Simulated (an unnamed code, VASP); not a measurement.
**IrO: VASP beside the unnamed code**

Contents of INCAR:

```
  PREC = Accurate
  ENCUT = 600
  EDIFF = 1E-6
  ISMEAR = 0
  SIGMA = 0.1
  LREAL = False
  LASPH = True
  NELM = 150
  ALGO = Normal
  ISIF = 3
  LWAVE = False
  LCHARG = False
  ISPIN = 2
  MAGMOM = 1 0
  LORBIT = 11
  LMAXMIX = 4
  GGA = PE
  IBRION = 2
  NSW = 90
  EDIFFG = -0.04
```

File KPOINTS:

```
Automatic mesh
0
Gamma
  6 6 6
```

POSCAR

```
IrO
1.0
    1.9403717200      1.1202741400      2.1097321000
   -1.9403717200      1.1202741400      2.1097321000
    0.0000000000     -2.2405482700      2.1097321000
Ir O
1 1
Direct
    0.0000000000      0.0000000000      0.0000000000
    0.5000000000      0.5000000000      0.5000000000
```

Input for the unnamed code:

```yaml
crystal:
  lattice:
    - [1.94037172, 1.12027414, 2.1097321]
    - [-1.94037172, 1.12027414, 2.1097321]
    - [0.0, -2.24054827, 2.1097321]
  atoms:
    - { symbol: Ir, position: [0.0, 0.0, 0.0], spin: 1.0 }
    - { symbol: O, position: [0.5, 0.5, 0.5] }
basis:
  ecutwfc: 420
kpoints:
  mp_grid: { grid: [6, 6, 6] }
hamiltonian:
  xc: pbe
scf:
  occupations: { method: gaussian, width: 0.1 }
  lower_state_search: "off"
output:
  forces: true
  stress: true
  eigenvalues: true
  populations: true
magnetization:
  spin_polarized: true
relax:
  adjacent_minimum: "off"
  f_tol: 0.04
  max_steps: 70
  cell: { stress_tol: 0.4 }
```

Alike in both runs: task relaxation of cell and atoms; functional PBE; k mesh 6 × 6 × 6; occupations gaussian, width 0.1 eV; collinear spin.

|  | VASP | unnamed code |
| --- | --- | --- |
| version | VASP 6.6.1 | unnamed code |
| potentials or method | VASP PAW PBE potentials, release 64 (Ir, O), cutoff 600 eV | scalar-relativistic, plane waves, PAW |
| valence electrons in the cell | 15 | 23 |

```csv
,VASP,unnamed code,unnamed code less VASP
"gap on the k mesh at the Fermi level, each at its own relaxed structure (eV)",none,none,-
net moment per atom (μB),0.00,0.00,0.000
relaxed volume (Å³/atom),11.13,11.13,+0.001
relaxed length of the cell vector where the two differ most in proportion (Å),2.886,2.886,0.0000
```

A gap of «none» marks a metal or a gap that the smearing closes. VASP's potentials hold 15 valence electrons a cell and the unnamed code's 23, so a difference there can come from the potentials and not from the codes. The unnamed code's warnings: seeded moment not kept.

Spin-orbit coupling is off throughout. Noted on VASP's run: the volume moved by over 15 %.

How long it took:

|  | VASP | unnamed code |
| --- | --- | --- |
| wall time | not given | 8.3 s |
| run on | 1 core | 1 thread |
| processor | Intel Xeon 8259CL | Intel Xeon 6975P-C (Granite Rapids) |
| launch command | `mpirun -np 1 vasp_std > vasp.out` | `dft run input.yaml --threads 1 --pin off --max-ram 2560MiB --backend cpu --events-out ev --progress --plain --runs-dir out` |

Each run was timed once on a host shared with other jobs, which can slow it. The unnamed code's time covers its whole relaxation, of 8 steps. The unnamed code was a development build. These times show the scale of the cost.
